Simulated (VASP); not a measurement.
Pt, 1 atom in the cell. Symmetry: Fm-3m, No. 225, cubic system. The conventional cell has a = 4.207 Å, b = 4.207 Å, c = 4.207 Å, α = 90.00°, β = 90.00°, γ = 90.00°. Within 3.9 Å of Pt (site symmetry m-3m) lie 12 Pt at 2.97 Å. 

* Program: VASP 6.6.1
* Task: single point
* Functional: BLYP
* Potentials or basis: VASP PAW PBE potentials, release 64 (Pt)
* Cutoff: 520 eV
* k mesh: 22 × 22 × 22
* Occupations: fermi-dirac, width 0.05 eV
* Spin: collinear spin
* Starting moments: [1.0] μB
* Dipole correction: no
* Further INCAR settings: ALGO = Normal; EDIFF = 1e-06; NBANDS = 15

Potentials or basis: VASP PAW PBE potentials, release 64 (Pt).

Run with:

```bash
$ cat potpaw_PBE.64/Pt/POTCAR > POTCAR
$ mpirun -np 1 vasp_std > vasp.out
```

Hardware: 1 thread of Intel(R) Xeon(R) Platinum 8275CL CPU @ 3.00GHz (Skylake/Cascade Lake), with other jobs on the host.

Estimate the wall time of this run.

Run time: 3 min on 1 thread of Intel(R) Xeon(R) Platinum 8275CL CPU @ 3.00GHz (Skylake/Cascade Lake) (shared host), peak memory 0.26 GiB. Counts: scf iterations 16, k points 328.
